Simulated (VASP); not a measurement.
# MgSe (gw) (Imm2) in VASP: notebook

Runs on MgSe (gw). Level: PBEsol. Tasks: single point.

Program: VASP 6.6.1. These are calculated values, not measurements. Logs are shortened: lines on timing, memory, paths and dates and some standing lists are left out, and cuts for length are marked.

## (1) The cell of the first run

Symmetry: Imm2, No. 44, orthorhombic system. The conventional cell has a = 4.156 Å, b = 4.240 Å, c = 5.878 Å, α = 90.00°, β = 90.00°, γ = 90.00°. Mg (site symmetry mm2) has 4 Se at 2.56 to 2.57 Å within 3.4 Å. Within 3.4 Å of Se (site symmetry mm2) lie 4 Mg at 2.56 to 2.57 Å.

## (2) Single point, PBEsol

INCAR

```
SYSTEM = MgSe
PREC = Accurate
ENCUT = 600
EDIFF = 1E-6
ISMEAR = 0
SIGMA = 0.01
LREAL = .FALSE.
LASPH = .TRUE.
NELM = 120
ALGO = Normal
ISIF = 2
LWAVE = .FALSE.
LCHARG = .FALSE.
GGA = PS
NBANDS = 11
GGA_COMPAT = .FALSE.
```

KPOINTS

```
regular mesh
0
G
  4 4 4
  0 0 0
```

POSCAR

```
MgSe
1.0
    0.0296760116      2.9685219991      2.9388459875
    2.9685219991      0.0296760116      2.9388459875
    2.9981980107      2.9981980107      0.0000000000
Mg Se
1 1
Direct
    0.0020304890      0.0020304890     -0.0020304890
    0.2479695110      0.2479695110      0.2520304890
```

Potentials or basis: VASP PAW PBE potentials, release 64 (Mg, Se).

Started as:

```bash
$ cat potpaw_PBE.64/Mg/POTCAR potpaw_PBE.64/Se/POTCAR > POTCAR
$ mpirun -np 1 vasp_std > vasp.out
```

OUTCAR:

```text
SYSTEM = MgSe
   PREC = Accurate
   ENCUT = 600
   EDIFF = 1E-6
   ISMEAR = 0
   LREAL = .FALSE.
   LASPH = .TRUE.
   NELM = 120
   ISIF = 2
   GGA = PS

 ion  position               nearest neighbor table
   1  0.002  0.002  0.998-   2 2.56   2 2.56   2 2.57   2 2.57
   2  0.248  0.248  0.252-   1 2.56   1 2.56   1 2.57   1 2.57

  LATTYP: Found a body centered orthorhombic cell.
 ALAT       =     4.1561558532
 B/A-ratio  =     1.0201956902
 C/A-ratio  =     1.4142135624

  Lattice vectors:

 A1 = (   2.9685219991,   0.0296760116,  -2.9388459875)
 A2 = (  -2.9685219991,  -0.0296760116,  -2.9388459875)
 A3 = (   0.0296760116,   2.9685219991,   2.9388459875)

Analysis of symmetry for initial positions (statically):
=====================================================================
 Subroutine PRICEL returns:
 Original cell was already a primitive cell.

 Routine SETGRP: Setting up the symmetry group for a
 body centered orthorhombic supercell.

 Subroutine GETGRP returns: Found  4 space group operations
 (whereof  4 operations were pure point group operations)
 out of a pool of  8 trial point group operations.

The static configuration has the point symmetry C_2v.

Analysis of symmetry for dynamics (positions and initial velocities):
=====================================================================
 Subroutine PRICEL returns:
 Original cell was already a primitive cell.

 Routine SETGRP: Setting up the symmetry group for a
 body centered orthorhombic supercell.

 Subroutine GETGRP returns: Found  4 space group operations
 (whereof  4 operations were pure point group operations)
 out of a pool of  8 trial point group operations.

The dynamic configuration has the point symmetry C_2v.

 Subroutine INISYM returns: Found  4 space group operations
 (whereof  4 operations are pure point group operations),
 and found     1 'primitive' translations

----------------------------------------------------------------------------------------

                                     Primitive cell

  volume of cell :      51.7898

  direct lattice vectors                    reciprocal lattice vectors
     0.029676012  2.968521999  2.938845988    -0.170134809  0.170134809  0.170134809
     2.968521999  0.029676012  2.938845988     0.170134809 -0.170134809  0.170134809
     2.998198011  2.998198011  0.000000000     0.166766837  0.166766837 -0.170134809

  length of vectors
[... 83 lines left out ...]
   POTIM  = 0.5000    time-step for ionic-motion
   TEBEG  =    0.0;   TEEND  =   0.0 temperature during run
   PSTRESS=    0.0 pullay stress
   NELECT =       8.0000    total number of electrons
   NUPDOWN=      -1.0000    fix difference up-down
   EMIN   =  10.00;   EMAX   =-10.00  energy-range for DOS
   EFERMI =   0.00;   METHOD = LEGACY
   ISMEAR =     0;   SIGMA  =   0.01  broadening in eV -4-tet -1-fermi 0-gaus
   EFERMI_NEDOS =   21; number of points for ismear=-14 and -15
   IALGO  =     38    algorithm
   IMIX   =      4    mixing-type and parameters
     AMIX     =   0.40;   BMIX     =  1.00
     AMIX_MAG =   1.60;   BMIX_MAG =  1.00
  volume/ion in A,a.u.               =      25.89       174.75
  Fermi-wavevector in a.u.,A,eV,Ry     =   0.878396  1.659927 10.497968  0.771579
  Thomas-Fermi vector in A             =   1.998476
   LORBIT       =      0    0 simple, 1 ext, 2 COOP (PROOUT), +10 PAW based schemes
   GGA     = PS    functional components
   LHFCALC =     F    Hartree Fock is set to
   AEXX    =    0.0000 exact exchange contribution
   IVDW    =     0    specifies the selected vdW correction
   LEPSILON=     F    determine dielectric tensor
   LRPA    =     F    only Hartree local field effects (RPA)
 non-spin polarized calculation
 Gauss-broadening in eV      SIGMA  =   0.01
  energy-cutoff  :      600.00
  volume of cell :       51.79
 maximum number of plane-waves:      1743
 NGX is ok and might be reduce to    36
   NGX = 17   NGY = 17   NGZ = 17

 number of electron       8.0000000 magnetization

 Free energy of the ion-electron system (eV)
  ---------------------------------------------------
  ext. energy  EPLUGINS =         0.00000000
  ---------------------------------------------------
  free energy    TOTEN  =        -7.97973111 eV

  energy without entropy =       -7.97973111  energy(sigma->0) =       -7.97973111

 E-fermi :   0.8053     XC(G=0):  -8.4052

 val. band max:        0.7414138733   @ k =   0.0000   0.0000   0.0000
 cond. band min:       3.2397848401   @ k =   0.0000   0.0000   0.0000
 fundamental gap:      2.4983709668
 Fermi energy:         0.8052989934

 k-point     1 :       0.0000    0.0000    0.0000
  band No.  band energies     occupation
      1     -10.9829      2.00000
      2       0.6179      2.00000
      3       0.7039      2.00000
      4       0.7414      2.00000
      5       3.2398      0.00000
      6       7.6460      0.00000
      7       7.7782      0.00000
      8       7.8933      0.00000
      9      10.8792      0.00000
     10      11.0429      0.00000
     11      12.3145      0.00000
[... 225 lines left out ...]
 k-point    18 :      -0.2500    0.2500    0.5000
  band No.  band energies     occupation
      1     -10.2063      2.00000
      2      -1.8483      2.00000
      3      -1.2649      2.00000
      4      -0.7691      2.00000
      5       5.8033      0.00000
      6       7.9069      0.00000
      7       8.2455      0.00000
      8       8.3394      0.00000
      9      12.1232      0.00000
     10      13.4611      0.00000
     11      14.0664      0.00000

------------------------ aborting loop because EDIFF is reached ----------------------------------------

  FORCE on cell =-STRESS in cart. coord.  units (eV):
  Direction    XX          YY          ZZ          XY          YZ          ZX
  --------------------------------------------------------------------------------------
  -------------------------------------------------------------------------------------
  Total        0.1791605      0.1791605      0.2288498     -0.1460075      0.0000000      0.0000000
  in kB        5.5425401      5.5425401      7.0797387     -4.5169125      0.0000000      0.0000000
  external PRESSURE =       6.0549396 kB  Pullay stress =       0.0000000 kB

 VOLUME and BASIS-vectors are now :
 -----------------------------------------------------------------------------
  energy-cutoff  :      600.00
  volume of cell :       51.79
      direct lattice vectors                 reciprocal lattice vectors
     0.029676012  2.968521999  2.938845988    -0.170134809  0.170134809  0.170134809
     2.968521999  0.029676012  2.938845988     0.170134809 -0.170134809  0.170134809
     2.998198011  2.998198011  0.000000000     0.166766837  0.166766837 -0.170134809

 POSITION                                       TOTAL-FORCE (eV/Angst)
 -----------------------------------------------------------------------------------
      2.99820      2.99820      0.01193        -0.000000     -0.000000     -0.000992
      1.49910      1.49910      1.45749         0.000000      0.000000      0.000992
 -----------------------------------------------------------------------------------
    total drift:                                0.000000      0.000000      0.000130

  FREE ENERGIE OF THE ION-ELECTRON SYSTEM (eV)
  ---------------------------------------------------
  free  energy   TOTEN  =        -7.9797311145 eV

  energy  without entropy=       -7.9797311145  energy(sigma->0) =       -7.97973111
```

OSZICAR:

```text
N       E                     dE             d eps       ncg     rms          rms(c)
DAV:   1     0.257260745047E+02    0.25726E+02   -0.32749E+03   404   0.620E+02
DAV:   2    -0.624518203501E+01   -0.31971E+02   -0.30455E+02   464   0.974E+01
DAV:   3    -0.833491970706E+01   -0.20897E+01   -0.20865E+01   473   0.269E+01
DAV:   4    -0.835057065806E+01   -0.15651E-01   -0.15650E-01   489   0.274E+00
DAV:   5    -0.835069812019E+01   -0.12746E-03   -0.12746E-03   470   0.245E-01    0.295E+00
DAV:   6    -0.802280980151E+01    0.32789E+00   -0.63883E-01   453   0.284E+00    0.176E+00
DAV:   7    -0.797844396817E+01    0.44366E-01   -0.24672E-01   468   0.187E+00    0.960E-01
DAV:   8    -0.797995433654E+01   -0.15104E-02   -0.10597E-02   453   0.531E-01    0.344E-01
DAV:   9    -0.797968916091E+01    0.26518E-03   -0.57495E-04   465   0.114E-01    0.170E-01
DAV:  10    -0.797972969473E+01   -0.40534E-04   -0.33626E-04   456   0.762E-02    0.208E-02
DAV:  11    -0.797973053825E+01   -0.84352E-06   -0.24784E-05   480   0.201E-02    0.180E-02
DAV:  12    -0.797973111447E+01   -0.57622E-06   -0.13313E-06   459   0.582E-03
   1 F= -.79797311E+01 E0= -.79797311E+01  d E =-.166091E-21
```

Run time: 11 s. Hardware: 1 thread of Intel Xeon Platinum 8488C (Sapphire Rapids), shared host; peak memory 0.2 GiB.

What came out:

* Free energy: -7.9797 eV
* Pressure: 0.6 GPa
* Band gap on the k mesh: 2.50 eV, direct

Levels at points of the mesh, in eV from the valence-band top:
```tsv
k point	band 1	band 2	band 3	band 4	band 5	band 6	band 7	band 8	band 9
(0.00, 0.00, 0.00)	-11.72	-0.12	-0.04	0.00	2.50	6.90	7.04	7.15	10.14
(0.50, 0.00, 0.00)	-11.13	-3.34	-0.51	-0.41	4.06	6.67	6.85	8.00	11.50
(0.50, 0.50, 0.00)	-10.94	-3.04	-1.32	-1.14	3.18	4.73	10.74	11.17	11.21
(0.00, 0.00, 0.50)	-11.15	-3.38	-0.40	-0.39	4.16	6.86	6.87	8.01	11.44
(0.50, 0.00, 0.50)	-10.95	-3.08	-1.18	-1.18	3.21	4.79	10.59	11.17	11.32
```

Caveat: the k points lie up to 0.46 Å⁻¹ apart; the PAW data sets were made with another functional, which shifts forces and pressure a little.

## (3) Single point, PBEsol

INCAR

```
PREC = Accurate ; ENCUT = 600
EDIFF = 1E-6 ; ISMEAR = 0
SIGMA = 0.01 ; LREAL = F
LASPH = T ; NELM = 120
ALGO = Normal ; ISIF = 2
LWAVE = F ; LCHARG = F
GGA = PS ; NBANDS = 11
GGA_COMPAT = F
```

KPOINTS

```
Automatic mesh
0
Gamma
  4 4 4
```

POSCAR is that of step 2.

Potentials or basis: VASP PAW PBE potentials, release 64 (Mg, Se).

Started as:

```bash
$ cat potpaw_PBE.64/Mg/POTCAR potpaw_PBE.64/Se/POTCAR > POTCAR
$ mpirun -np 1 vasp_std > vasp.out
```

OUTCAR:

```text
PREC = Accurate
   ENCUT = 600
   EDIFF = 1E-6
   ISMEAR = 0
   LREAL = F
   LASPH = T
   NELM = 120
   ISIF = 2
   GGA = PS

 ion  position               nearest neighbor table
   1  0.002  0.002  0.998-   2 2.56   2 2.56   2 2.57   2 2.57
   2  0.248  0.248  0.252-   1 2.56   1 2.56   1 2.57   1 2.57

  LATTYP: Found a body centered orthorhombic cell.
 ALAT       =     4.1561558532
 B/A-ratio  =     1.0201956902
 C/A-ratio  =     1.4142135624

  Lattice vectors:
[... 430 lines left out ...]
     11      14.0664      0.00000

------------------------ aborting loop because EDIFF is reached ----------------------------------------

  FORCE on cell =-STRESS in cart. coord.  units (eV):
  Direction    XX          YY          ZZ          XY          YZ          ZX
  --------------------------------------------------------------------------------------
  -------------------------------------------------------------------------------------
  Total        0.1791605      0.1791605      0.2288498     -0.1460075      0.0000000      0.0000000
  in kB        5.5425401      5.5425401      7.0797387     -4.5169125      0.0000000      0.0000000
  external PRESSURE =       6.0549396 kB  Pullay stress =       0.0000000 kB

 VOLUME and BASIS-vectors are now :
 -----------------------------------------------------------------------------
  energy-cutoff  :      600.00
  volume of cell :       51.79
      direct lattice vectors                 reciprocal lattice vectors
     0.029676012  2.968521999  2.938845988    -0.170134809  0.170134809  0.170134809
     2.968521999  0.029676012  2.938845988     0.170134809 -0.170134809  0.170134809
     2.998198011  2.998198011  0.000000000     0.166766837  0.166766837 -0.170134809

 POSITION                                       TOTAL-FORCE (eV/Angst)
 -----------------------------------------------------------------------------------
      2.99820      2.99820      0.01193        -0.000000     -0.000000     -0.000992
      1.49910      1.49910      1.45749         0.000000      0.000000      0.000992
 -----------------------------------------------------------------------------------
    total drift:                                0.000000      0.000000      0.000130

  FREE ENERGIE OF THE ION-ELECTRON SYSTEM (eV)
  ---------------------------------------------------
  free  energy   TOTEN  =        -7.9797311145 eV

  energy  without entropy=       -7.9797311145  energy(sigma->0) =       -7.97973111
```

stdout:

```text
POSCAR found type information on POSCAR MgSe
 POSCAR found :  2 types and       2 ions
 scaLAPACK will be used
 -----------------------------------------------------------------------------
|                                                                             |
|                                                                             |
|     You enforced a specific xc type in the INCAR file but a different       |
|     I HOPE YOU KNOW WHAT YOU ARE DOING!                                     |
|                                                                             |
 -----------------------------------------------------------------------------

 LDA part: xc-table for (Slater+PW92), standard interpolation
 POSCAR, INCAR and KPOINTS ok, starting setup
 FFT: planning ... GRIDC
 FFT: planning ... GRID_SOFT
 FFT: planning ... GRID
 WAVECAR not read
 entering main loop
```

Wall time 9.1 s (1 thread of Intel Xeon Platinum 8488C (Sapphire Rapids), shared host); peak memory 0.2 GiB.

What came out:

```yaml
Free_energy: -7.9797 eV
Pressure: 0.6 GPa
Band_gap_on_the_k_mesh: 2.50 eV, direct
```

Caveat: the k points lie up to 0.46 Å⁻¹ apart; the PAW data sets were made with another functional, which shifts forces and pressure a little. PBEsol gaps usually lie below the measured ones, often by a third to a half.
